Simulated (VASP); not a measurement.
# Co (Fd-3m) in VASP: a series of runs

The runs below take Co through single point, with PBEsol.

Program: VASP 6.6.1. These are calculated values, not measurements. Logs are shortened: lines on timing, memory, paths and dates and some standing lists are left out, and cuts for length are marked.

## (1) The cell of the first run

Symmetry: Fd-3m, No. 227, cubic system. Conventional cell: a = 4.648 Å, b = 4.648 Å, c = 4.648 Å, α = 90.00°, β = 90.00°, γ = 90.00°. Within 2.7 Å of Co (site symmetry -43m) lie 4 Co at 2.01 Å.

This isn't the form of Co at room conditions, which is hcp.

## (2) Single point, PBEsol, collinear spin, ferromagnetic start (12.55 Å³/atom)

INCAR

```
SYSTEM = Co
PREC = Accurate
ENCUT = 690
EDIFF = 1E-6
ISMEAR = -1
SIGMA = 0.05
LREAL = .FALSE.
LASPH = .TRUE.
NELM = 200
ALGO = Normal
ISIF = 2
LWAVE = .FALSE.
LCHARG = .TRUE.
ISPIN = 2
MAGMOM = 0.337 0.337
LORBIT = 11
LMAXMIX = 4
GGA = PS
LELF = .TRUE.
LVHAR = .TRUE.
NBANDS = 28
GGA_COMPAT = .FALSE.
```

KPOINTS

```
Automatic mesh
0
G
  13 13 13
  0 0 0
```

POSCAR

```
Co
1.0
    0.0000000000      2.3240067419      2.3240067419
    2.3240067419      0.0000000000      2.3240067419
    2.3240067419      2.3240067419      0.0000000000
Co
2
Direct
    0.1250000000      0.1250000000      0.1250000000
    0.8750000000      0.8750000000      0.8750000000
```

Potentials or basis: VASP PAW PBE potentials, release 64 (Co_sv).

On the command line:

```
$ cat potpaw_PBE.64/Co_sv/POTCAR > POTCAR
$ mpirun -np 1 vasp_std > vasp.out
```

OUTCAR:

```text
SYSTEM = Co
   PREC = Accurate
   ENCUT = 690
   EDIFF = 1E-6
   ISMEAR = -1
   LREAL = .FALSE.
   LASPH = .TRUE.
   NELM = 200
   ISIF = 2
   ISPIN = 2
   LORBIT = 11
   GGA = PS

 ion  position               nearest neighbor table
   1  0.125  0.125  0.125-   2 2.01   2 2.01   2 2.01   2 2.01
   2  0.875  0.875  0.875-   1 2.01   1 2.01   1 2.01   1 2.01

  LATTYP: Found a face centered cubic cell.
 ALAT       =     4.6480134838

  Lattice vectors:

 A1 = (   0.0000000000,   2.3240067419,   2.3240067419)
 A2 = (   2.3240067419,   0.0000000000,   2.3240067419)
 A3 = (   2.3240067419,   2.3240067419,   0.0000000000)

Analysis of symmetry for initial positions (statically):
=====================================================================
 Subroutine PRICEL returns:
 Original cell was already a primitive cell.

 Routine SETGRP: Setting up the symmetry group for a
 face centered cubic supercell.

 Subroutine GETGRP returns: Found 48 space group operations
 (whereof 12 operations were pure point group operations)
 out of a pool of 48 trial point group operations.

The static configuration has the point symmetry D_3d.
 The point group associated with its full space group is O_h .

Analysis of symmetry for dynamics (positions and initial velocities):
=====================================================================
 Subroutine PRICEL returns:
 Original cell was already a primitive cell.

 Routine SETGRP: Setting up the symmetry group for a
 face centered cubic supercell.

 Subroutine GETGRP returns: Found 48 space group operations
 (whereof 12 operations were pure point group operations)
 out of a pool of 48 trial point group operations.

The dynamic configuration has the point symmetry D_3d.
 The point group associated with its full space group is O_h .

Analysis of structural, dynamic, and magnetic symmetry:
=====================================================================
 Subroutine PRICEL returns:
 Original cell was already a primitive cell.

 Routine SETGRP: Setting up the symmetry group for a
 face centered cubic supercell.

 Subroutine GETGRP returns: Found 48 space group operations
 (whereof 12 operations were pure point group operations)
 out of a pool of 48 trial point group operations.

The overall configuration has the point symmetry D_3d.
 The point group associated with its full space group is O_h .

 Subroutine INISYM returns: Found 48 space group operations
 (whereof 12 operations are pure point group operations),
 and found     1 'primitive' translations

----------------------------------------------------------------------------------------

[... 116 lines left out ...]
   LORBIT       =     11    0 simple, 1 ext, 2 COOP (PROOUT), +10 PAW based schemes
   GGA     = PS    functional components
   LHFCALC =     F    Hartree Fock is set to
   AEXX    =    0.0000 exact exchange contribution
   IVDW    =     0    specifies the selected vdW correction
   LEPSILON=     F    determine dielectric tensor
   LRPA    =     F    only Hartree local field effects (RPA)
 spin polarized calculation
  energy-cutoff  :      690.00
  volume of cell :       25.10
 maximum number of plane-waves:      1046
   NGX = 15   NGY = 15   NGZ = 15

 number of electron      33.9999972 magnetization       0.0030048

 Free energy of the ion-electron system (eV)
  ---------------------------------------------------
  ext. energy  EPLUGINS =         0.00000000
  ---------------------------------------------------
  free energy    TOTEN  =       -12.52692885 eV

  energy without entropy =      -12.49768575  energy(sigma->0) =      -12.51230730

 E-fermi :   9.7848     XC(G=0): -12.8921

 val. band max:        9.7846716148   @ k =  -0.2308   0.3077   0.0769
 cond. band min:       9.7862141312   @ k =  -0.2308   0.3077   0.0769
 fundamental gap:      0.0015425165
 Fermi energy:         9.7847963343

 spin component 1

 k-point     1 :       0.0000    0.0000    0.0000
  band No.  band energies     occupation
      1     -85.6835      1.00000
      2     -85.2371      1.00000
      3     -49.2406      1.00000
      4     -49.2406      1.00000
      5     -49.2406      1.00000
      6     -48.5876      1.00000
[... 733 lines left out ...]
     27      31.0092      0.00000
     28      34.7073      0.00000

 [... further k-points ...]

 spin component 2

 k-point     1 :       0.0000    0.0000    0.0000
  band No.  band energies     occupation
      1     -85.6817      1.00000
      2     -85.2352      1.00000
      3     -49.2389      1.00000
      4     -49.2389      1.00000
      5     -49.2389      1.00000
      6     -48.5859      1.00000
[... 733 lines left out ...]
     27      31.0099      0.00000
     28      34.7076      0.00000

 [... further k-points ...]

------------------------ aborting loop because EDIFF is reached ----------------------------------------

  FORCE on cell =-STRESS in cart. coord.  units (eV):
  Direction    XX          YY          ZZ          XY          YZ          ZX
  --------------------------------------------------------------------------------------
  -------------------------------------------------------------------------------------
  Total        3.7359239      3.7359239      3.7359239      0.0000000      0.0000000      0.0000000
  in kB      238.4330533    238.4330533    238.4330533      0.0000000      0.0000000      0.0000000
  external PRESSURE =     238.4330533 kB  Pullay stress =       0.0000000 kB

 VOLUME and BASIS-vectors are now :
 -----------------------------------------------------------------------------
  energy-cutoff  :      690.00
  volume of cell :       25.10
      direct lattice vectors                 reciprocal lattice vectors
     0.000000000  2.324006742  2.324006742    -0.215145675  0.215145675  0.215145675
     2.324006742  0.000000000  2.324006742     0.215145675 -0.215145675  0.215145675
     2.324006742  2.324006742  0.000000000     0.215145675  0.215145675 -0.215145675

 POSITION                                       TOTAL-FORCE (eV/Angst)
 -----------------------------------------------------------------------------------
      0.58100      0.58100      0.58100        -0.000000     -0.000000     -0.000000
      4.06701      4.06701      4.06701         0.000000      0.000000      0.000000
 -----------------------------------------------------------------------------------
    total drift:                                0.000000      0.000000     -0.000000

  FREE ENERGIE OF THE ION-ELECTRON SYSTEM (eV)
  ---------------------------------------------------
  free  energy   TOTEN  =       -12.5269288485 eV

  energy  without entropy=      -12.4976857482  energy(sigma->0) =      -12.51230730

 total charge

# of ion       s       p       d       tot
------------------------------------------
    1        2.328   6.131   6.847  15.307
    2        2.328   6.131   6.847  15.307
--------------------------------------------------
tot          4.656  12.262  13.695  30.613

 magnetization (x)

# of ion       s       p       d       tot
------------------------------------------
    1       -0.000   0.000   0.001   0.001
    2       -0.000   0.000   0.001   0.001
--------------------------------------------------
tot         -0.000   0.000   0.003   0.003
```

stdout:

```text
POSCAR found type information on POSCAR Co
 POSCAR found :  1 types and       2 ions
 scaLAPACK will be used
 -----------------------------------------------------------------------------
|                                                                             |
|                                                                             |
|     You enforced a specific xc type in the INCAR file but a different       |
|     I HOPE YOU KNOW WHAT YOU ARE DOING!                                     |
|                                                                             |
 -----------------------------------------------------------------------------

 LDA part: xc-table for (Slater+PW92), standard interpolation
 POSCAR, INCAR and KPOINTS ok, starting setup
 FFT: planning ... GRIDC
 FFT: planning ... GRID_SOFT
 FFT: planning ... GRID
 WAVECAR not read
 entering main loop
```

Wall time 3.3 min (1 thread of Intel Xeon Platinum 8259CL at 2.50GHz (Skylake/Cascade Lake), shared host); peak memory 0.25 GiB.

Results:

* Free energy: -12.5269 eV
* Pressure: 23.8 GPa
* Band gap on the k mesh: zero (filled and empty bands overlap)
* Net moment: 0.00 μB per cell
* Valence electrons inside the program's atomic spheres: Co 15.31

Levels at points of the mesh, in eV from the Fermi level:
Spin up:
| k point | band 14 | band 15 | band 16 | band 17 | band 18 | band 19 | band 20 | band 21 |
| --- | --- | --- | --- | --- | --- | --- | --- | --- |
| (0.00, 0.00, 0.00) | -3.55 | -1.34 | -1.34 | -1.34 | 0.39 | 0.39 | 14.90 | 14.90 |
Spin down:
```csv
k point,band 15,band 16,band 17,band 18,band 19,band 20
"(0.00, 0.00, 0.00)",-1.34,-1.34,-1.34,0.39,0.39,14.90
```

Caveat: the cell stands under pressure; the PAW data sets were made with another functional, which shifts forces and pressure a little.

## (3) Single point, PBEsol

This run uses another cell than the first one, of 14.25 Å³/atom.

INCAR

```
PREC = Accurate
ENCUT = 600
EDIFF = 1E-6
ISMEAR = -1
SIGMA = 0.1
LREAL = False
LASPH = True
NELM = 120
ALGO = Normal
ISIF = 2
LWAVE = False
LCHARG = False
GGA = PS
NBANDS = 16
GGA_COMPAT = False
```

KPOINTS

```
regular mesh
0
Gamma
  11 11 11
```

POSCAR

```
Co
1.0
    0.0000000000      2.4244204375      2.4244204375
    2.4244204375      0.0000000000      2.4244204375
    2.4244204375      2.4244204375      0.0000000000
Co
2
Direct
    0.1250000000      0.1250000000      0.1250000000
    0.8750000000      0.8750000000      0.8750000000
```

Potentials or basis: VASP PAW PBE potentials, release 64 (Co).

On the command line:

```
$ cat potpaw_PBE.64/Co/POTCAR > POTCAR
$ mpirun -np 1 vasp_std > vasp.out
```

OUTCAR:

```text
PREC = Accurate
   ENCUT = 600
   EDIFF = 1E-6
   ISMEAR = -1
   LREAL = False
   LASPH = True
   NELM = 120
   ISIF = 2
   GGA = PS

 ion  position               nearest neighbor table
   1  0.125  0.125  0.125-   2 2.10   2 2.10   2 2.10   2 2.10
   2  0.875  0.875  0.875-   1 2.10   1 2.10   1 2.10   1 2.10

  LATTYP: Found a face centered cubic cell.
 ALAT       =     4.8488408750

  Lattice vectors:

 A1 = (   0.0000000000,   2.4244204375,   2.4244204375)
 A2 = (   2.4244204375,   0.0000000000,   2.4244204375)
 A3 = (   2.4244204375,   2.4244204375,   0.0000000000)
[... 625 lines left out ...]
      4       3.6207      2.00000
      5       3.9091      2.00000
      6       4.3304      2.00000
[... 8 lines left out ...]
     15      19.7707      0.00000
     16      22.3032      0.00000

 [... further k-points ...]
[... 5 lines left out ...]
  --------------------------------------------------------------------------------------
  -------------------------------------------------------------------------------------
  Total       -0.2656845     -0.2656845     -0.2656845     -0.0000000     -0.0000000      0.0000000
  in kB      -14.9356084    -14.9356084    -14.9356084     -0.0000000     -0.0000000      0.0000000
  external PRESSURE =     -14.9356084 kB  Pullay stress =       0.0000000 kB

 VOLUME and BASIS-vectors are now :
 -----------------------------------------------------------------------------
  energy-cutoff  :      600.00
  volume of cell :       28.50
      direct lattice vectors                 reciprocal lattice vectors
     0.000000000  2.424420437  2.424420437    -0.206234856  0.206234856  0.206234856
     2.424420437  0.000000000  2.424420437     0.206234856 -0.206234856  0.206234856
     2.424420437  2.424420437  0.000000000     0.206234856  0.206234856 -0.206234856

 POSITION                                       TOTAL-FORCE (eV/Angst)
 -----------------------------------------------------------------------------------
      0.60611      0.60611      0.60611        -0.000000     -0.000000     -0.000000
      4.24274      4.24274      4.24274         0.000000      0.000000      0.000000
 -----------------------------------------------------------------------------------
    total drift:                                0.000000      0.000000     -0.000000

  FREE ENERGIE OF THE ION-ELECTRON SYSTEM (eV)
  ---------------------------------------------------
  free  energy   TOTEN  =       -12.7033218498 eV

  energy  without entropy=      -12.5700248632  energy(sigma->0) =      -12.63667336
```

OSZICAR:

```text
N       E                     dE             d eps       ncg     rms          rms(c)
DAV:   1     0.877948116023E+02    0.87795E+02   -0.89342E+03  1792   0.157E+03
DAV:   2    -0.120167034299E+02   -0.99812E+02   -0.89805E+02  1808   0.245E+02
DAV:   3    -0.146337961863E+02   -0.26171E+01   -0.25652E+01  2168   0.565E+01
DAV:   4    -0.146732418463E+02   -0.39446E-01   -0.39437E-01  2432   0.540E+00
DAV:   5    -0.146736075549E+02   -0.36571E-03   -0.36570E-03  2232   0.524E-01    0.125E+01
DAV:   6    -0.135632138719E+02    0.11104E+01   -0.15341E+01  2080   0.720E+01    0.697E+00
DAV:   7    -0.127330987985E+02    0.83012E+00   -0.33079E+00  2136   0.314E+01    0.164E+00
DAV:   8    -0.127085184012E+02    0.24580E-01   -0.28372E-02  2504   0.197E+00    0.641E-01
DAV:   9    -0.127033393866E+02    0.51790E-02   -0.36016E-03  2696   0.817E-01    0.977E-02
DAV:  10    -0.127033210713E+02    0.18315E-04   -0.15061E-04  2024   0.168E-01    0.323E-02
DAV:  11    -0.127033218498E+02   -0.77852E-06   -0.34713E-06  2184   0.217E-02
   1 F= -.12703322E+02 E0= -.12636673E+02  d E =-.133297E+00
```

Run time: 16 s. Hardware: 1 thread of AMD EPYC 9R45 (Zen 5), shared host; peak memory 0.14 GiB.

What came out:

| Quantity | Value |
| --- | --- |
| Free energy | -12.7033 eV |
| Pressure | -1.5 GPa |
| Band gap on the k mesh | zero (bands 9 and 10 overlap by 0.72 eV) |

Levels at points of the mesh, in eV from the Fermi level:
```
           k point  band 7  band 8  band 9  band 10  band 11  band 12
(0.00, 0.00, 0.00)   -1.11   -1.11   -1.11     0.32     0.32    13.69
```

Caveat: the PAW data sets were made with another functional, which shifts forces and pressure a little; the run has no spin polarisation. Spin polarisation is off, so any magnetic state and its effect on volume and gap are missing.

The gap in the log of VASP goes by the Fermi energy; the results here count the filled bands.